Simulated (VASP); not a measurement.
Set up this calculation in VASP 6.6.1, as the native input.

| Property | Result |
| --- | --- |
| Task | single point |
| Functional | RPBE |
| Dispersion | D3(BJ) |
| Potentials or basis | VASP PAW PBE potentials, release 64 (Mo_sv, S, Te) |
| Cutoff | 400 eV |
| k mesh | 9 × 9 × 1 |
| Occupations | gaussian, width 0.02 eV |
| Spin | no spin polarisation |
| Dipole correction | yes |
| Further INCAR settings | ALGO = Normal; EDIFF = 1e-06; NBANDS = 20; NELMDL = -8 |

The structure of TeMoS lies in POSCAR:

```
TeMoS
1.0
    3.3271966838      0.0000000000      0.0000000000
   -1.6635983419      2.8814368515      0.0000000000
    0.0000000000      0.0000000000     32.0000000000
Mo S Te
1 1 1
Direct
    0.0000000000      0.0000000000      0.5044990062
    0.3333333333      0.6666666667      0.5507131721
    0.3333333333      0.6666666667      0.4447878217
```

These files were run (other wordings do the same):

INCAR

```
SYSTEM = TeMoS
PREC     = Accurate       ! precision mode
ENCUT    = 400            ! plane-wave cutoff, eV
EDIFF    = 1E-6           ! SCF threshold, eV
ISMEAR   = 0              ! smearing method
SIGMA    = 0.02           ! smearing width, eV
LREAL    = .False.        ! projectors in reciprocal space
LASPH    = .True.         ! aspherical terms in the spheres
NELM     = 120            ! most SCF steps
ALGO     = Normal         ! electronic algorithm
ISIF     = 2              ! what is computed and relaxed
LWAVE    = .False.        ! write WAVECAR
LCHARG   = .False.        ! write CHGCAR
LDIPOL   = .True.       
IDIPOL   = 3            
DIPOL    = 0.5 0.5 0.500
GGA      = RP             ! functional
IVDW     = 12             ! dispersion correction
NBANDS   = 20             ! bands
GGA_COMPAT= .False.      
NELMDL   = -8
```

KPOINTS

```
Automatic mesh
0
Gamma
  9 9 1
  0 0 0
```

Potentials or basis: VASP PAW PBE potentials, release 64 (Mo_sv, S, Te).

The run is started by

```console
$ cat potpaw_PBE.64/Mo_sv/POTCAR potpaw_PBE.64/S/POTCAR potpaw_PBE.64/Te/POTCAR > POTCAR
$ mpirun -np 1 vasp_std > vasp.out
```

It gave:

The largest force is 1.235 eV/Å and the band gap on the k mesh is 1.21 eV (least direct gap 1.51 eV). The dispersion energy per atom is -2.170 eV.

Caveat: the PAW data sets were made with another functional, which shifts forces and pressure a little; spin-orbit coupling is left out, which moves the levels of the heavy elements.

It took 93 s on 1 thread of Intel Xeon 8481C, on a shared host, peak memory 0.36 GiB.
